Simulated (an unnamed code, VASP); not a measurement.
**BPF2: VASP beside the unnamed code**

```xyz
4
Lattice="3.5091 0.0000 0.0000 -1.7546 3.0390 0.0000 0.0000 0.0000 32.0000" Properties=species:S:1:pos:R:3 pbc="T T T"
B     0.0000    2.0260   16.3110
P     1.7546    1.0130   15.6837
F     0.0000    2.0260   17.6968
F     1.7546    1.0130   14.0784
```

Change from the starting cell: biaxial strain +0.070, atoms relaxed.

Alike in both runs: task relaxation of the atoms; functional PBE; dispersion D3(BJ); k mesh 9 × 9 × 1; occupations gaussian, width 0.02 eV; no spin polarisation.

```csv
,VASP,unnamed code
version,VASP 6.6.1,unnamed code
potentials or method,"VASP PAW PBE potentials, release 64 (B, P, F), cutoff 520 eV","scalar-relativistic, plane waves, PAW"
valence electrons in the cell,22,22
```

|  | VASP | unnamed code | unnamed code less VASP |
| --- | --- | --- | --- |
| gap on the k mesh at the Fermi level, each at its own relaxed structure (eV) | 1.13 | 1.13 | +0.001 |

The unnamed code's warnings: stress scf threshold loose.
